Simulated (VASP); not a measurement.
# SnO2 (P4_2/mnm) in VASP: a series of runs

SnO2 is run at these levels: PBE; tasks: single point.

Program: VASP 6.6.1. These are calculated values, not measurements. Logs are shortened: lines on timing, memory, paths and dates and some standing lists are left out, and cuts for length are marked.

**1. The cell of the first run**

It takes space group P4_2/mnm (No. 136, tetragonal). The conventional cell has a = 4.888 Å, b = 4.888 Å, c = 3.254 Å, α = 90.00°, β = 90.00°, γ = 90.00°. Within 2.8 Å of Sn (site symmetry mmm) lie 6 O at 2.10 to 2.12 Å. Within 2.8 Å of O (site symmetry m2m) lie 3 Sn at 2.10 to 2.12 Å and 1 O at 2.66 Å.

**2. Single point, PBE (12.95 Å³/atom)**

Contents of INCAR:

```
  PREC = Accurate
  ENCUT = 520
  EDIFF = 1E-6
  ISMEAR = 0
  SIGMA = 0.02
  LREAL = F
  LASPH = T
  NELM = 60
  ALGO = Normal
  ISIF = 2
  LWAVE = F
  LCHARG = F
  GGA = PE
  NBANDS = 64
```

Contents of KPOINTS:

```
regular mesh
0
Gamma
  6 6 6
```

Contents of POSCAR:

```
SnO2
1.0
   -3.2536141835      3.4561407411      3.4561435204
    3.2536141835     -3.4561407411      3.4561435204
    3.2536141835      3.4561407411     -3.4561435204
Sn O
4 8
Direct
    1.0000000000      0.2500000000      0.7500000000
    0.0000000000      0.7500000000      0.2500000000
    0.5000000000      0.5000000000      0.5000000000
    0.5000000000      0.0000000000      0.0000000000
    0.1926562006      0.1926562006      0.5000000000
    0.6926560848      0.7500000000      0.9426560848
    0.1926562006      0.6926562006      1.0000000000
    0.3073439152      0.7500000000      0.5573439152
    0.6926560848      0.2500000000      0.4426560848
    0.3073439152      0.2500000000      0.0573439152
    0.8073437994      0.3073437994      0.0000000000
    0.8073437994      0.8073437994      0.5000000000
```

Potentials or basis: VASP PAW PBE potentials, release 64 (Sn_d, O).

The run is started by

```
$ cat potpaw_PBE.64/Sn_d/POTCAR potpaw_PBE.64/O/POTCAR > POTCAR
$ mpirun -np 1 vasp_std > vasp.out
```

OUTCAR:

```text
PREC = Accurate
   ENCUT = 520
   EDIFF = 1E-6
   ISMEAR = 0
   LREAL = F
   LASPH = T
   NELM = 60
   ISIF = 2
   GGA = PE

 ion  position               nearest neighbor table
   1  0.000  0.250  0.750-   5 2.10  11 2.10   7 2.10  12 2.10   9 2.12  10 2.12   2 3.25   2 3.25

   2  0.000  0.750  0.250-   7 2.10  12 2.10  11 2.10   5 2.10   6 2.12   8 2.12   1 3.25   1 3.25

   3  0.500  0.500  0.500-   6 2.10   8 2.10   9 2.10  10 2.10   5 2.12  12 2.12   4 3.25   4 3.25

   4  0.500  0.000  0.000-   6 2.10   8 2.10   9 2.10  10 2.10   7 2.12  11 2.12   3 3.25   3 3.25

   5  0.193  0.193  0.500-   1 2.10   2 2.10   3 2.12
   6  0.693  0.750  0.943-   3 2.10   4 2.10   2 2.12
   7  0.193  0.693  0.000-   2 2.10   1 2.10   4 2.12
   8  0.307  0.750  0.557-   3 2.10   4 2.10   2 2.12
   9  0.693  0.250  0.443-   3 2.10   4 2.10   1 2.12
  10  0.307  0.250  0.057-   3 2.10   4 2.10   1 2.12
  11  0.807  0.307  0.000-   1 2.10   2 2.10   4 2.12
  12  0.807  0.807  0.500-   2 2.10   1 2.10   3 2.12

  LATTYP: Found a body centered tetragonal cell.
 ALAT       =     6.9122814822
 C/A-ratio  =     0.9414009519

  Lattice vectors:

 A1 = (  -3.2536141835,   3.4561407411,  -3.4561435204)
 A2 = (  -3.2536141835,  -3.4561407411,   3.4561435204)
 A3 = (   3.2536141835,   3.4561407411,   3.4561435204)

Analysis of symmetry for initial positions (statically):
=====================================================================
 Subroutine PRICEL returns following result:

  LATTYP: Found a simple tetragonal cell.
 ALAT       =     4.8877230748
 C/A-ratio  =     0.6656707292

  Lattice vectors:

 A1 = (   0.0000000000,  -3.4561407411,  -3.4561435204)
 A2 = (   0.0000000000,   3.4561407411,  -3.4561435204)
 A3 = (   3.2536141835,   0.0000000000,   0.0000000000)

   2 primitive cells build up your supercell.

 Routine SETGRP: Setting up the symmetry group for a
 body centered tetragonal supercell.

 Subroutine GETGRP returns: Found 16 space group operations
 (whereof  4 operations were pure point group operations)
 out of a pool of 16 trial point group operations.

The static configuration has the point symmetry C_2h.
 The point group associated with its full space group is D_4h.

Analysis of symmetry for dynamics (positions and initial velocities):
[... 137 lines left out ...]
   ISIF   =      2    stress and relaxation
   ISYM   =      2    0-nonsym 1-usesym 2-fastsym
   POTIM  = 0.5000    time-step for ionic-motion
   TEBEG  =    0.0;   TEEND  =   0.0 temperature during run
   PSTRESS=    0.0 pullay stress
   NELECT =     104.0000    total number of electrons
   NUPDOWN=      -1.0000    fix difference up-down
   EMIN   =  10.00;   EMAX   =-10.00  energy-range for DOS
   EFERMI =   0.00;   METHOD = LEGACY
   ISMEAR =     0;   SIGMA  =   0.02  broadening in eV -4-tet -1-fermi 0-gaus
   EFERMI_NEDOS =   21; number of points for ismear=-14 and -15
   IALGO  =     38    algorithm
   IMIX   =      4    mixing-type and parameters
     AMIX     =   0.40;   BMIX     =  1.00
     AMIX_MAG =   1.60;   BMIX_MAG =  1.00
  volume/ion in A,a.u.               =      12.95        87.42
  Fermi-wavevector in a.u.,A,eV,Ry     =   1.431802  2.705713 27.892706  2.050056
  Thomas-Fermi vector in A             =   2.551499
   LORBIT       =      0    0 simple, 1 ext, 2 COOP (PROOUT), +10 PAW based schemes
   GGA     = PE    functional components
   LHFCALC =     F    Hartree Fock is set to
   AEXX    =    0.0000 exact exchange contribution
   IVDW    =     0    specifies the selected vdW correction
   LEPSILON=     F    determine dielectric tensor
   LRPA    =     F    only Hartree local field effects (RPA)
 non-spin polarized calculation
 Gauss-broadening in eV      SIGMA  =   0.02
  energy-cutoff  :      520.00
  volume of cell :      155.46
 maximum number of plane-waves:      4208
 NGX is ok and might be reduce to    48

 number of electron     104.0000007 magnetization

 Free energy of the ion-electron system (eV)
  ---------------------------------------------------
  ext. energy  EPLUGINS =         0.00000000
  ---------------------------------------------------
  free energy    TOTEN  =       -74.57636279 eV

  energy without entropy =      -74.57636279  energy(sigma->0) =      -74.57636279

 E-fermi :   5.2874     XC(G=0): -10.8175

 val. band max:        5.1970267118   @ k =   0.0000   0.0000   0.0000
 cond. band min:       5.6042941157   @ k =   0.0000   0.0000   0.0000
 fundamental gap:      0.4072674039
 Fermi energy:         5.2873961620

 k-point     1 :       0.0000    0.0000    0.0000
  band No.  band energies     occupation
      1     -15.8071      2.00000
      2     -15.6386      2.00000
      3     -15.6386      2.00000
      4     -15.2247      2.00000
      5     -15.2247      2.00000
      6     -15.2212      2.00000
[... 1597 lines left out ...]
     63      15.5654      0.00000
     64      15.6533      0.00000

 [... further k-points ...]

------------------------ aborting loop because EDIFF is reached ----------------------------------------

  FORCE on cell =-STRESS in cart. coord.  units (eV):
  Direction    XX          YY          ZZ          XY          YZ          ZX
  --------------------------------------------------------------------------------------
  -------------------------------------------------------------------------------------
  Total       -3.7610954     -3.9468048     -3.9468111     -0.0000000      0.0000000      0.0000000
  in kB      -38.7628503    -40.6768201    -40.6768855     -0.0000000      0.0000000      0.0000000
  external PRESSURE =     -40.0388520 kB  Pullay stress =       0.0000000 kB

 VOLUME and BASIS-vectors are now :
 -----------------------------------------------------------------------------
  energy-cutoff  :      520.00
  volume of cell :      155.46
      direct lattice vectors                 reciprocal lattice vectors
    -3.253614183  3.456140741  3.456143520     0.000000000  0.144670034  0.144669918
     3.253614183 -3.456140741  3.456143520     0.153675258  0.000000000  0.144669918
     3.253614183  3.456140741 -3.456143520     0.153675258  0.144670034  0.000000000

 POSITION                                       TOTAL-FORCE (eV/Angst)
 -----------------------------------------------------------------------------------
      3.25361      1.72807     -1.72807        -0.000000     -0.000000     -0.000000
      3.25361     -1.72807      1.72807        -0.000000     -0.000000     -0.000000
      1.62681      1.72807      1.72807        -0.000000     -0.000000     -0.000000
     -1.62681      1.72807      1.72807        -0.000000     -0.000000     -0.000000
      1.62681      1.72807     -0.39638         0.000000     -0.000000      0.019143
      3.25361      3.05976      1.72807        -0.000000      0.019143     -0.000000
      1.62681     -1.72807      3.05977         0.000000      0.000000      0.019143
      3.25361      0.39638      1.72807        -0.000000     -0.019143     -0.000000
      0.00000      3.05976      1.72807        -0.000000      0.019143     -0.000000
     -0.00000      0.39638      1.72807        -0.000000     -0.019143     -0.000000
     -1.62681      1.72807      3.85252        -0.000000      0.000000     -0.019143
      1.62681      1.72807      3.85252        -0.000000     -0.000000     -0.019143
 -----------------------------------------------------------------------------------
    total drift:                                0.000000      0.000000     -0.000000

  FREE ENERGIE OF THE ION-ELECTRON SYSTEM (eV)
  ---------------------------------------------------
  free  energy   TOTEN  =       -74.5763627897 eV

  energy  without entropy=      -74.5763627897  energy(sigma->0) =      -74.57636279
```

Run time: 5.5 min. Hardware: 1 thread of Intel Xeon Platinum 8124M at 3.00GHz (Skylake/Cascade Lake), shared host; peak memory 0.44 GiB.

What came out:

- Free energy: -74.5764 eV
- Pressure: -4.0 GPa
- Largest force: 0.019 eV/Å
- Band gap on the k mesh: 0.41 eV

Forces in eV/Å, atoms in the order of the input:
```
Sn   0.000  0.000  0.000
Sn   0.000  0.000  0.000
Sn   0.000  0.000  0.000
Sn   0.000  0.000  0.000
O    0.000  0.000  0.019
O    0.000  0.019  0.000
O    0.000  0.000  0.019
O    0.000 -0.019  0.000
O    0.000  0.019  0.000
O    0.000 -0.019  0.000
O    0.000  0.000 -0.019
O    0.000  0.000 -0.019
```

Levels at points of the mesh, in eV from the valence-band top:
| k point | band 49 | band 50 | band 51 | band 52 | band 53 | band 54 | band 55 | band 56 |
| --- | --- | --- | --- | --- | --- | --- | --- | --- |
| (0.00, 0.00, 0.00) | -0.76 | -0.72 | -0.72 | 0.00 | 0.41 | 4.11 | 4.11 | 5.45 |
| (0.50, 0.00, 0.00) | -0.78 | -0.78 | -0.60 | -0.60 | 3.60 | 3.60 | 5.53 | 5.53 |
| (0.00, 0.50, 0.00) | -0.79 | -0.79 | -0.47 | -0.47 | 3.73 | 3.73 | 5.31 | 5.31 |
| (0.50, 0.50, 0.50) | -1.14 | -1.14 | -0.83 | -0.83 | 3.98 | 3.98 | 5.29 | 5.29 |

Caveat: the cell stands under tension; semilocal functionals underestimate gaps, and a narrow one can read as zero; spin-orbit coupling is left out, which moves the levels of the heavy elements.

[end of part 1 of 2]
